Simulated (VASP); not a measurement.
A run of VASP 6.6.1 is set up as follows.

Contents of INCAR:

```
SYSTEM = Si12CO22
PREC = Accurate ; ENCUT = 520
EDIFF = 1E-6 ; ISMEAR = 0
SIGMA = 0.01 ; LREAL = Auto
LASPH = .TRUE. ; NELM = 200
ALGO = Normal ; ISIF = 2
LWAVE = .FALSE. ; LCHARG = .FALSE.
ISPIN = 2 ; MAGMOM = 0 0 0 0 0 0 0 0 0 0 0 0 0.04 0 0 0 0.01 0.02 0 0 0 0.01 0 0 0 0.04 0 0 0 0 0.02 0 0 0 0.93
LORBIT = 11 ; NUPDOWN = 2.0
GGA = PE ; NBANDS = 119
GGA_COMPAT = .FALSE.
```

File KPOINTS:

```
Automatic mesh
0
Gamma
  1 1 1
  0.25 0.25 0.25
```

The input POSCAR:

```
Si12CO22
1.0
   -2.5104095100      4.3481568300      5.5092742100
    5.0208190300      0.0000000000      5.5092742100
    5.0208190300      8.6963136500      0.0000000000
Si O C
12 22 1
Direct
    0.4170827617      0.9172357652      0.0472794660
    0.9420825604      0.3764889434      0.2762046610
    0.0072564885      0.0312164085      0.2641132251
    0.4973156902      0.5086369143      0.0066980730
    0.0763565732      0.5804753297      0.4484437432
    0.5974771861      0.0764091014      0.2033244269
    0.4081040063      0.9273059694      0.5378818434
    0.9047122257      0.4392859573      0.7778989714
   -0.0039064408      0.0077197173      0.7614618027
    0.4797756947      0.4928527354      0.5236245921
    0.1004366873      0.5762718600      0.9387922338
    0.5873504150      0.0727723497      0.7096472139
    0.0675561900      0.4656880257      0.3378106738
    0.5834914060      0.9530447612      0.1014400295
    0.0460667272      0.8193049349      0.3868595773
    0.5328261732      0.3085006147      0.1324819501
    0.2002740473      0.0293044059      0.1238570063
    0.2910039837      0.4877312859      0.4801143516
    0.8207246606      1.0254043014      0.2146147560
    0.4311513615      0.6837007504      0.0881009097
    0.4436810504      0.0242995226      0.3627120714
    0.9703228903      0.4853196188      0.1001500049
    0.0723175993      0.4949856121      0.8170667263
    0.5607349363      0.9785496740      0.5952412726
    0.0369469640      0.8155889624      0.8951889926
    0.5211919503      0.3103501764      0.6638183395
    0.1845327427      0.0177794800      0.6197760977
    0.6924211536      0.5329860462      0.8732412712
    0.3301836225      0.5092417849      0.9369155470
    0.8179149859      1.0003382024      0.7062085318
    0.4439152844      0.6917997555      0.5718460964
    0.9393519049      0.2015587223      0.8210731818
    0.4503058155      0.0012813033      0.8716948385
    0.9127424954      0.5316758507      0.6043662783
    0.6894349151      0.4585252563      0.3701781774
```

Potentials or basis: VASP PAW PBE potentials, release 64 (Si, O, C).

Command:

```bash
$ cat potpaw_PBE.64/Si/POTCAR potpaw_PBE.64/O/POTCAR potpaw_PBE.64/C/POTCAR > POTCAR
$ mpirun -np 1 vasp_std > vasp.out
```

Question: Estimate the pressure.

Answer: 0.3 GPa.

Question: Predict the largest force.

Answer: 0.045 eV/Å.

Stress tensor (GPa, compression positive):
```
 0.10 -0.66 -1.71
-0.66  0.72  0.09
-1.71  0.09  0.05
```

Caveat: the k points lie up to 0.92 Å⁻¹ apart, too coarse for converged energies, forces and pressures; the total moment is fixed, so each spin has its own Fermi level and the state may be an excited one.

Time and hardware: the PBE single point behind this (35 atoms in its input) took 5.3 min on one MPI rank of virtual AMD Turin. The host was shared with other jobs, which can slow a run.
